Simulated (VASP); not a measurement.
# Sn3W (Pm-3m) in VASP: notebook

Sn3W is run at these levels: PBE; tasks: single point, relaxation of cell and atoms.

Everything below comes from runs of VASP 6.6.1. Logs are shortened: lines on timing, memory, paths and dates and some standing lists are left out, and cuts for length are marked.

## Step 1: The cell of the first run

The structure is cubic, space group Pm-3m (No. 221). Conventional cell: a = 4.499 Å, b = 4.499 Å, c = 4.499 Å, α = 90.00°, β = 90.00°, γ = 90.00°. Within 4.2 Å of Sn (site symmetry 4/mmm) lie 8 Sn at 3.18 Å and 4 W at 3.18 Å. Within 4.2 Å of W (site symmetry m-3m) lie 12 Sn at 3.18 Å.

## Step 2: Single point, PBE

The input, INCAR:

```
SYSTEM = Sn3W
PREC = Accurate
ENCUT = 520
EDIFF = 1E-6
ISMEAR = 0
SIGMA = 0.1
LREAL = .FALSE.
LASPH = .TRUE.
NELM = 100
ALGO = Fast
ISIF = 2
LWAVE = .FALSE.
LCHARG = .FALSE.
GGA = PE
NBANDS = 36
```

The input, KPOINTS:

```
regular mesh
0
G
  4 4 4
  0 0 0
```

The input, POSCAR:

```
Sn3W
1.0
    4.4989762663      0.0000000000      0.0000000000
    0.0000000000      4.4989762663      0.0000000000
    0.0000000000      0.0000000000      4.4989762663
Sn W
3 1
Direct
    0.0000000000      0.5000000000      0.5000000000
    0.5000000000      0.0000000000      0.5000000000
    0.5000000000      0.5000000000      0.0000000000
    0.0000000000      0.0000000000      0.0000000000
```

Potentials or basis: VASP PAW PBE potentials, release 64 (Sn_d, W_sv).

Launch:

```bash
$ cat potpaw_PBE.64/Sn_d/POTCAR potpaw_PBE.64/W_sv/POTCAR > POTCAR
$ mpirun -np 1 vasp_std > vasp.out
```

OUTCAR:

```text
SYSTEM = Sn3W
   PREC = Accurate
   ENCUT = 520
   EDIFF = 1E-6
   ISMEAR = 0
   LREAL = .FALSE.
   LASPH = .TRUE.
   NELM = 100
   ISIF = 2
   GGA = PE

 ion  position               nearest neighbor table
   1  0.000  0.500  0.500-   2 3.18   3 3.18   4 3.18   3 3.18   4 3.18   2 3.18   4 3.18   4 3.18
                             2 3.18   3 3.18   3 3.18   2 3.18
   2  0.500  0.000  0.500-   1 3.18   3 3.18   4 3.18   3 3.18   4 3.18   1 3.18   3 3.18   3 3.18
                             1 3.18   4 3.18   4 3.18   1 3.18
   3  0.500  0.500  0.000-   1 3.18   2 3.18   4 3.18   1 3.18   2 3.18   2 3.18   4 3.18   2 3.18
                             1 3.18   4 3.18   1 3.18   4 3.18
   4  0.000  0.000  0.000-   1 3.18   2 3.18   3 3.18   1 3.18   2 3.18   1 3.18   3 3.18   1 3.18
                             2 3.18   3 3.18   2 3.18   3 3.18

  LATTYP: Found a simple cubic cell.
 ALAT       =     4.4989762663

  Lattice vectors:

 A1 = (   4.4989762663,   0.0000000000,   0.0000000000)
 A2 = (   0.0000000000,   4.4989762663,   0.0000000000)
 A3 = (   0.0000000000,   0.0000000000,   4.4989762663)

Analysis of symmetry for initial positions (statically):
=====================================================================
 Subroutine PRICEL returns:
 Original cell was already a primitive cell.

 Routine SETGRP: Setting up the symmetry group for a
 simple cubic supercell.

 Subroutine GETGRP returns: Found 48 space group operations
 (whereof 48 operations were pure point group operations)
 out of a pool of 48 trial point group operations.

The static configuration has the point symmetry O_h .

Analysis of symmetry for dynamics (positions and initial velocities):
=====================================================================
 Subroutine PRICEL returns:
 Original cell was already a primitive cell.

 Routine SETGRP: Setting up the symmetry group for a
 simple cubic supercell.

 Subroutine GETGRP returns: Found 48 space group operations
 (whereof 48 operations were pure point group operations)
 out of a pool of 48 trial point group operations.

The dynamic configuration has the point symmetry O_h .

 Subroutine INISYM returns: Found 48 space group operations
 (whereof 48 operations are pure point group operations),
 and found     1 'primitive' translations

----------------------------------------------------------------------------------------

                                     Primitive cell

  volume of cell :      91.0628

  direct lattice vectors                    reciprocal lattice vectors
     4.498976266  0.000000000  0.000000000     0.222272788  0.000000000  0.000000000
     0.000000000  4.498976266  0.000000000     0.000000000  0.222272788  0.000000000
     0.000000000  0.000000000  4.498976266     0.000000000  0.000000000  0.222272788

  length of vectors
     4.498976266  4.498976266  4.498976266     0.222272788  0.222272788  0.222272788

  position of ions in fractional coordinates (direct lattice)
     0.000000000  0.500000000  0.500000000
     0.500000000  0.000000000  0.500000000
     0.500000000  0.500000000  0.000000000
     0.000000000  0.000000000  0.000000000

  ion indices of the primitive-cell ions
   primitive index   ion index
                 1           1
                 2           2
                 3           3
                 4           4

----------------------------------------------------------------------------------------

 KPOINTS: regular mesh

Automatic generation of k-mesh.
 Grid dimensions read from file:
 generate k-points for:    4    4    4

 Generating k-lattice:

  Cartesian coordinates                     Fractional coordinates (reciprocal lattice)
     0.055568197  0.000000000  0.000000000     0.250000000  0.000000000  0.000000000
     0.000000000  0.055568197  0.000000000     0.000000000  0.250000000  0.000000000
     0.000000000  0.000000000  0.055568197     0.000000000  0.000000000  0.250000000

  Length of vectors
     0.055568197  0.055568197  0.055568197

  Shift w.r.t. Gamma in fractional coordinates (k-lattice)
     0.000000000  0.000000000  0.000000000

 Subroutine IBZKPT returns following result:
 ===========================================

 Found     10 irreducible k-points:

 Following reciprocal coordinates:
            Coordinates               Weight
  0.000000  0.000000  0.000000      1.000000
  0.250000  0.000000  0.000000      6.000000
  0.500000  0.000000  0.000000      3.000000
  0.250000  0.250000  0.000000     12.000000
  0.500000  0.250000  0.000000     12.000000
  0.500000  0.500000  0.000000      3.000000
  0.250000  0.250000  0.250000      8.000000
  0.500000  0.250000  0.250000     12.000000
  0.500000  0.500000  0.250000      6.000000
  0.500000  0.500000  0.500000      1.000000
   k-points           NKPTS =     10   k-points in BZ     NKDIM =     10   number of bands    NBANDS=     36
   number of dos      NEDOS =    301   number of ions     NIONS =      4
   total plane-waves  NPLWV =  46656
   dimension x,y,z NGX =    36 NGY =   36 NGZ =   36
   dimension x,y,z NGXF=    72 NGYF=   72 NGZF=   72
   ions per type =               3   1
   NGX,Y,Z   is equivalent  to a cutoff of  13.30, 13.30, 13.30 a.u.
   NGXF,Y,Z  is equivalent  to a cutoff of  26.61, 26.61, 26.61 a.u.
 SYSTEM =  Sn3W
   PREC   = accura    normal or accurate (medium, high low for compatibility)
   ISTART =      0    job   : 0-new  1-cont  2-samecut
   ICHARG =      2    charge: 1-file 2-atom 10-const
   ISPIN  =      1    spin polarized calculation?
   LNONCOLLINEAR =      F non collinear calculations
   LSORBIT =      F    spin-orbit coupling
   LASPH  =      T    aspherical Exc in radial PAW
   ENCUT  =  520.0 eV  38.22 Ry    6.18 a.u.   8.37  8.37  8.37*2*pi/ulx,y,z
   NELM   =    100;   NELMIN=  2; NELMDL= -5     # of ELM steps
   EDIFF  = 0.1E-05   stopping-criterion for ELM
   LREAL  =      F    real-space projection
   EDIFFG = 0.1E-04   stopping-criterion for IOM
   NSW    =      0    number of steps for IOM
   IBRION =     -1    ionic relax: 0-MD 1-quasi-New 2-CG
   NFREE  =      0    steps in history (QN), initial steepest desc. (CG)
   ISIF   =      2    stress and relaxation
   ISYM   =      2    0-nonsym 1-usesym 2-fastsym
   POTIM  = 0.5000    time-step for ionic-motion
   TEBEG  =    0.0;   TEEND  =   0.0 temperature during run
   PSTRESS=    0.0 pullay stress
   NELECT =      56.0000    total number of electrons
   NUPDOWN=      -1.0000    fix difference up-down
   EMIN   =  10.00;   EMAX   =-10.00  energy-range for DOS
   EFERMI =   0.00;   METHOD = LEGACY
   ISMEAR =     0;   SIGMA  =   0.10  broadening in eV -4-tet -1-fermi 0-gaus
   EFERMI_NEDOS =   21; number of points for ismear=-14 and -15
   IALGO  =     68    algorithm
   IMIX   =      4    mixing-type and parameters
     AMIX     =   0.40;   BMIX     =  1.00
     AMIX_MAG =   1.60;   BMIX_MAG =  1.00
  volume/ion in A,a.u.               =      22.77       153.63
  Fermi-wavevector in a.u.,A,eV,Ry     =   1.392164  2.630809 26.369740  1.938121
  Thomas-Fermi vector in A             =   2.515933
   LORBIT       =      0    0 simple, 1 ext, 2 COOP (PROOUT), +10 PAW based schemes
   GGA     = PE    functional components
   LHFCALC =     F    Hartree Fock is set to
   AEXX    =    0.0000 exact exchange contribution
   IVDW    =     0    specifies the selected vdW correction
   LEPSILON=     F    determine dielectric tensor
   LRPA    =     F    only Hartree local field effects (RPA)
 non-spin polarized calculation
 RMM-DIIS sequential band-by-band and
 Gauss-broadening in eV      SIGMA  =   0.10
  energy-cutoff  :      520.00
  volume of cell :       91.06
 maximum number of plane-waves:      2469
 NGX is ok and might be reduce to    36

 number of electron      56.0000002 magnetization

 Free energy of the ion-electron system (eV)
  ---------------------------------------------------
  ext. energy  EPLUGINS =         0.00000000
  ---------------------------------------------------
  free energy    TOTEN  =       -20.92530644 eV

  energy without entropy =      -20.91041557  energy(sigma->0) =      -20.91786100

 E-fermi :   9.5687     XC(G=0): -11.3370

 val. band max:        9.5555686043   @ k =   0.5000   0.5000   0.0000
 cond. band min:       9.6306967978   @ k =   0.5000   0.5000   0.2500
 fundamental gap:      0.0751281935
 Fermi energy:         9.5687135052

 k-point     1 :       0.0000    0.0000    0.0000
  band No.  band energies     occupation
      1     -64.6944      2.00000
      2     -28.8527      2.00000
      3     -28.8527      2.00000
      4     -28.8527      2.00000
      5     -12.2440      2.00000
      6     -12.2440      2.00000
[... 28 lines left out ...]
     35      14.3259      0.00000
     36      14.3259      0.00000

 k-point     2 :       0.2500    0.0000    0.0000
  band No.  band energies     occupation
      1     -64.6943      2.00000
      2     -28.8544      2.00000
      3     -28.8527      2.00000
      4     -28.8527      2.00000
      5     -12.2380      2.00000
      6     -12.2076      2.00000
[... 28 lines left out ...]
     35      13.7735      0.00000
     36      14.0369      0.00000

 k-point     3 :       0.5000    0.0000    0.0000
  band No.  band energies     occupation
      1     -64.6943      2.00000
      2     -28.8563      2.00000
      3     -28.8527      2.00000
      4     -28.8527      2.00000
      5     -12.2316      2.00000
      6     -12.1545      2.00000
[... 28 lines left out ...]
     35      15.6747      0.00000
     36      15.7212      0.00000
[... 196 lines left out ...]
 k-point     9 :       0.5000    0.5000    0.2500
  band No.  band energies     occupation
      1     -64.6943      2.00000
      2     -28.8555      2.00000
      3     -28.8555      2.00000
      4     -28.8540      2.00000
      5     -12.1475      2.00000
      6     -12.1475      2.00000
[... 28 lines left out ...]
     35      15.0592      0.00000
     36      16.3003      0.00000

 k-point    10 :       0.5000    0.5000    0.5000
  band No.  band energies     occupation
      1     -64.6943      2.00000
      2     -28.8553      2.00000
      3     -28.8553      2.00000
      4     -28.8553      2.00000
      5     -12.1646      2.00000
      6     -12.1646      2.00000
[... 28 lines left out ...]
     35      16.7177      0.00000
     36      16.7177      0.00000

------------------------ aborting loop because EDIFF is reached ----------------------------------------

  FORCE on cell =-STRESS in cart. coord.  units (eV):
  Direction    XX          YY          ZZ          XY          YZ          ZX
  --------------------------------------------------------------------------------------
  -------------------------------------------------------------------------------------
  Total       -1.4384354     -1.4384354     -1.4384354      0.0000000      0.0000000      0.0000000
  in kB      -25.3081177    -25.3081177    -25.3081177      0.0000000      0.0000000      0.0000000
  external PRESSURE =     -25.3081177 kB  Pullay stress =       0.0000000 kB

 VOLUME and BASIS-vectors are now :
 -----------------------------------------------------------------------------
  energy-cutoff  :      520.00
  volume of cell :       91.06
      direct lattice vectors                 reciprocal lattice vectors
     4.498976266  0.000000000  0.000000000     0.222272788  0.000000000  0.000000000
     0.000000000  4.498976266  0.000000000     0.000000000  0.222272788  0.000000000
     0.000000000  0.000000000  4.498976266     0.000000000  0.000000000  0.222272788

 POSITION                                       TOTAL-FORCE (eV/Angst)
 -----------------------------------------------------------------------------------
      0.00000      2.24949      2.24949         0.000000      0.000000      0.000000
      2.24949      0.00000      2.24949         0.000000      0.000000      0.000000
      2.24949      2.24949      0.00000         0.000000      0.000000      0.000000
      0.00000      0.00000      0.00000         0.000000      0.000000      0.000000
 -----------------------------------------------------------------------------------
    total drift:                                0.000000      0.000000      0.000000

  FREE ENERGIE OF THE ION-ELECTRON SYSTEM (eV)
  ---------------------------------------------------
  free  energy   TOTEN  =       -20.9253064394 eV

  energy  without entropy=      -20.9104155677  energy(sigma->0) =      -20.91786100
```

Run time: 56 s. Hardware: 1 thread of Oxide Virtual Turin-like, shared host; peak memory 0.17 GiB.

What came out:

```
Free energy            : -20.9253 eV
Pressure               : -2.5 GPa
Band gap on the k mesh : zero (bands 28 and 29 overlap by 0.67 eV)
```

Levels at points of the mesh, in eV from the Fermi level:
| k point | band 26 | band 27 | band 28 | band 29 | band 30 | band 31 | band 32 | band 33 |
| --- | --- | --- | --- | --- | --- | --- | --- | --- |
| (0.00, 0.00, 0.00) | -0.47 | -0.47 | -0.47 | -0.14 | 0.76 | 0.76 | 2.53 | 2.53 |
| (0.50, 0.00, 0.00) | -0.99 | -0.44 | -0.44 | -0.42 | 0.61 | 0.77 | 1.49 | 1.49 |
| (0.50, 0.50, 0.00) | -0.88 | -0.40 | -0.07 | -0.01 | 0.89 | 0.89 | 1.40 | 4.12 |
| (0.50, 0.50, 0.50) | -4.23 | -1.60 | 0.20 | 0.20 | 1.16 | 1.16 | 1.16 | 6.97 |

Caveat: spin-orbit coupling is left out, which moves the levels of the heavy elements.

## Step 3: Single point, PBE

This run uses another cell than the first one, of 22.30 Å³/atom.

The input, INCAR:

```
SYSTEM = Sn3W
ALGO = Fast
EDIFF = 1E-6
ENCUT = 520
GGA = PE
ISIF = 2
ISMEAR = 0
LASPH = .TRUE.
LCHARG = .FALSE.
LREAL = .FALSE.
LWAVE = .FALSE.
NBANDS = 36
NELM = 100
PREC = Accurate
SIGMA = 0.1
```

The input, KPOINTS:

```
k-points
0
G
  10 10 10
  0 0 0
```

The input, POSCAR:

```
Sn3W
1.0
    4.4680642844      0.0000000000      0.0000000000
    0.0000000000      4.4680642844      0.0000000000
    0.0000000000      0.0000000000      4.4680642844
Sn W
3 1
Direct
    0.0000000000      0.5000000000      0.5000000000
    0.5000000000      0.0000000000      0.5000000000
    0.5000000000      0.5000000000      0.0000000000
    0.0000000000      0.0000000000      0.0000000000
```

Potentials or basis: VASP PAW PBE potentials, release 64 (Sn_d, W_sv).

Launch:

```bash
$ cat potpaw_PBE.64/Sn_d/POTCAR potpaw_PBE.64/W_sv/POTCAR > POTCAR
$ mpirun -np 1 vasp_std > vasp.out
```

It took 4.3 min on 1 thread of Oxide Virtual Turin-like, shared host; peak memory 0.27 GiB.

Results (log left out):

```yaml
Free_energy: -21.0082 eV
Pressure: 0.0 GPa
Band_gap_on_the_k_mesh: zero (bands 28 and 29 overlap by 0.75 eV)
```

Levels at points of the mesh, in eV from the Fermi level:
```tsv
k point	band 25	band 26	band 27	band 28	band 29	band 30	band 31	band 32
(0.00, 0.00, 0.00)	-3.56	-0.49	-0.49	-0.49	-0.15	0.83	0.83	2.55
(0.50, 0.00, 0.00)	-2.77	-0.98	-0.47	-0.47	-0.44	0.57	0.83	1.51
(0.50, 0.50, 0.00)	-2.34	-0.92	-0.40	-0.07	-0.05	0.92	0.92	1.48
(0.50, 0.50, 0.50)	-4.33	-4.33	-1.60	0.21	0.21	1.21	1.21	1.21
```

Caveat: spin-orbit coupling is left out, which moves the levels of the heavy elements.

## Step 4: Relaxation of cell and atoms, PBE

The input, INCAR:

```
PREC = Accurate
ENCUT = 600
EDIFF = 1E-6
ISMEAR = 0
SIGMA = 0.1
LREAL = F
LASPH = T
NELM = 60
ALGO = Fast
ISIF = 3
LWAVE = F
LCHARG = F
GGA = PE
IBRION = 2
NSW = 100
EDIFFG = -0.01
```

The input, KPOINTS:

```
regular mesh
0
Gamma
  10 10 10
```

The input, POSCAR:

```
Sn3W
1.0
    4.4989762663      0.0000000000      0.0000000000
    0.0000000000      4.4989762663      0.0000000000
    0.0000000000      0.0000000000      4.4989762663
Sn W
3 1
Direct
    0.0000000000      0.5000000000      0.5000000000
    0.5000000000      0.0000000000      0.5000000000
    0.5000000000      0.5000000000      0.0000000000
    0.0000000000      0.0000000000      0.0000000000
```

Launch:

```bash
$ cat potpaw_PBE.64/Sn_d/POTCAR potpaw_PBE.64/W_sv/POTCAR > POTCAR
$ mpirun -np 1 vasp_std > vasp.out
```

Run time: 9.1 min. Hardware: 1 thread of Oxide Virtual Turin-like, shared host; peak memory 0.31 GiB.

It converged, with:

| Quantity | Value |
| --- | --- |
| Free energy | -21.0087 eV |
| Relaxed volume | 22.31 Å³/atom |
| Relaxed cell | a = 4.469 Å, b = 4.469 Å, c = 4.469 Å, α = 90.00°, β = 90.00°, γ = 90.00° |
| Space group after relaxing (to 0.1 Å) | Pm-3m (No. 221) |
| Energy gained by relaxing | 2.5 meV/atom |
| Ionic steps | 3 |
| Pressure after relaxing | 0.0 GPa |
| Band gap on the k mesh | zero (bands 28 and 29 overlap by 0.75 eV) |

The path:
| step | energy change (eV) | largest force (eV/Å) | pressure (GPa) | volume (Å³) |
| --- | --- | --- | --- | --- |
| 1 | 0.0000 | 0.0000 | -1.71 | 91.06 |
| 2 | -0.0042 | 0.0000 | 1.37 | 87.90 |
| 3 | -0.0098 | 0.0000 | -0.02 | 89.24 |

Final structure:
```cif
data_structure
_symmetry_space_group_name_H-M 'P 1'
_symmetry_Int_Tables_number 1
_cell_length_a 4.4688
_cell_length_b 4.4688
_cell_length_c 4.4688
_cell_angle_alpha 90.000
_cell_angle_beta 90.000
_cell_angle_gamma 90.000
_cell_volume 89.24
loop_
_atom_site_label
_atom_site_type_symbol
_atom_site_fract_x
_atom_site_fract_y
_atom_site_fract_z
_atom_site_occupancy
Sn1 Sn 0.00000 0.50000 0.50000 1
Sn2 Sn 0.50000 0.00000 0.50000 1
Sn3 Sn 0.50000 0.50000 0.00000 1
W1 W 0.00000 0.00000 0.00000 1
```

Levels at points of the mesh, in eV from the Fermi level:
| k point | band 26 | band 27 | band 28 | band 29 | band 30 | band 31 |
| --- | --- | --- | --- | --- | --- | --- |
| (0.00, 0.00, 0.00) | -0.48 | -0.48 | -0.48 | -0.15 | 0.83 | 0.84 |
| (0.50, 0.00, 0.00) | -0.98 | -0.47 | -0.47 | -0.43 | 0.57 | 0.83 |
| (0.50, 0.50, 0.00) | -0.92 | -0.40 | -0.07 | -0.05 | 0.92 | 0.92 |
| (0.50, 0.50, 0.50) | -4.33 | -1.60 | 0.21 | 0.21 | 1.21 | 1.21 |

Caveat: spin-orbit coupling is left out, which moves the levels of the heavy elements.

## Step 5: Overview

| task | cell | k mesh | cutoff (eV) | gap on the mesh (eV) | pressure (GPa) |
| --- | --- | --- | --- | --- | --- |
| single point | a = 4.499 Å, 4 atoms | 4 × 4 × 4 | 520 | none | -2.5 |
| single point | a = 4.468 Å, 4 atoms | 10 × 10 × 10 | 520 | none | 0.0 |
| relaxation of cell and atoms | relaxed from a = 4.499 Å, 4 atoms | 10 × 10 × 10 | 600 | none | 0.0 |

Alike in all rows: level PBE; potentials or basis VASP PAW PBE potentials, release 64 (Sn_d, W_sv); no spin polarisation; smearing gaussian 0.1 eV.

Caveats: spin-orbit coupling is left out, which moves the levels of the heavy elements.

Absolute energies hang on the potentials; compare differences alone.

The gap in the log of VASP goes by the Fermi energy; the results here count the filled bands.